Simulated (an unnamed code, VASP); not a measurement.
# Two plane-wave programs on Mo

The input INCAR:

```
SYSTEM = Mo
ALGO = Normal
DIPOL = 0.5 0.5 0.651
EDIFF = 1E-6
ENCUT = 400
GGA = PS
GGA_COMPAT = .False.
IDIPOL = 3
ISIF = 2
ISMEAR = 1
LASPH = .True.
LCHARG = .True.
LDIPOL = .True.
LELF = .True.
LREAL = .False.
LVACPOTAV = .True.
LVHAR = .True.
LWAVE = .False.
NBANDS = 36
NELM = 120
NELMDL = -8
PREC = Accurate
SIGMA = 0.1
```

Contents of KPOINTS:

```
k-points
0
Gamma
  14 14 1
  0 0 0
```

Contents of POSCAR:

```
Mo
1.0
    2.7317528975      0.0000000004      0.0000000000
   -0.9105843321      2.5755213195      0.0000000000
    0.0000000000      0.0000000000     28.3791205204
Mo
4
Direct
    0.5000000000      0.5000000000      0.5354987191
    0.0000000000      0.0000000000      0.6124895787
    0.5000000000      0.5000000000      0.6902425050
    0.0000000000      0.0000000000      0.7639018738
```

Input for the unnamed code:

```yaml
crystal:
  lattice:
    - [2.7317528975, 4.0e-10, 0.0]
    - [-0.9105843321, 2.5755213195, 0.0]
    - [0.0, 0.0, 28.3791205204]
  atoms:
    - { symbol: Mo, position: [0.5, 0.5, 0.5354987191] }
    - { symbol: Mo, position: [0.0, 0.0, 0.6124895787] }
    - { symbol: Mo, position: [0.5, 0.5, 0.690242505] }
    - { symbol: Mo, position: [0.0, 0.0, 0.7639018738] }
basis:
  ecutwfc: 420
kpoints:
  mp_grid: { grid: [14, 14, 1] }
hamiltonian:
  xc: pbesol
scf:
  occupations: { method: methfessel_paxton, width: 0.1 }
  n_extra_bands: 7
  max_iter: 160
output:
  forces: true
  eigenvalues: true
efield:
  axis: 3
  dipole_correction: true
```

Alike in both runs: task single point; functional PBEsol; k mesh 14 × 14 × 1; occupations methfessel-paxton of order 1, width 0.1 eV; no spin polarisation.

```csv
,VASP,unnamed code
version,VASP 6.6.1,unnamed code
potentials or method,"VASP PAW PBE potentials, release 64 (Mo_sv)","scalar-relativistic, plane waves, PAW"
plane-wave cutoff (eV),400,420
valence electrons in the cell,56,56
```

The unnamed code gave:

```
gap on the k mesh at the Fermi level (eV) : none
rms of the force components (eV/Å)        : 0.234
```

Problem. What did VASP give for the same quantities?

Solution. gap on the k mesh at the Fermi level (eV): none; rms of the force components (eV/Å): 0.230.

VASP's potentials were made for PBE, not for PBEsol. Atom by atom the forces differ by 0.012 eV/Å (rms over components). A gap of «none» marks a metal or a gap that the smearing closes.

Cost of the runs:

- unnamed code: 7 s of wall time on 2 threads of an Intel Xeon 6975P-C (Granite Rapids), started by `dft run input.yaml --threads 2 --pin off --max-ram 5120MiB --backend cpu --events-out ev --progress --plain --runs-dir out`.

Each time is that of a single run on a shared host, so it is rough. A time includes anything else that the run computed. The unnamed code was a development build.
